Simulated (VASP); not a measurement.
## ZrC: single point with BLYP+D4

The system is ZrC.

```
Zr C
1.0
     0.00000    2.35739    2.35739
     2.35739    0.00000    2.35739
     2.35739    2.35739    0.00000
Zr C
1 1
Direct
  0.50000 0.50000 0.50000
  0.00000 0.00000 0.00000
```

| Quantity | Value |
| --- | --- |
| Program | VASP 6.6.1 |
| Task | single point |
| Functional | BLYP |
| Dispersion | D4 |
| Potentials or basis | VASP PAW PBE potentials, release 64 (Zr_sv, C) |
| Cutoff | 600 eV |
| k mesh | 10 × 10 × 10 |
| Occupations | fermi-dirac, width 0.05 eV |
| Spin | no spin polarisation |
| Dipole correction | no |
| Further INCAR settings | ALGO = Normal; EDIFF = 1e-06; NBANDS = 15 |

| Property | Result |
| --- | --- |
| Pressure | 0.4 GPa |
| Band gap on the k mesh | zero (bands 8 and 9 overlap by 1.22 eV) |
| Dispersion energy per atom | -0.460 eV |

Levels at points of the mesh, in eV from the Fermi level:
```csv
k point,band 6,band 7,band 8,band 9,band 10,band 11
"(0.00, 0.00, 0.00)",0.88,0.88,0.88,1.08,1.08,1.08
"(0.50, 0.00, 0.00)",-5.13,-2.92,-2.92,4.33,4.33,5.18
"(0.50, 0.50, 0.00)",-1.96,-1.61,0.05,0.05,4.29,5.44
```

Run time: 45 s on 1 thread of Intel Xeon 8259CL, on a shared host, peak memory 0.14 GiB.

Caveat: the PAW data sets were made with another functional, which shifts forces and pressure a little.
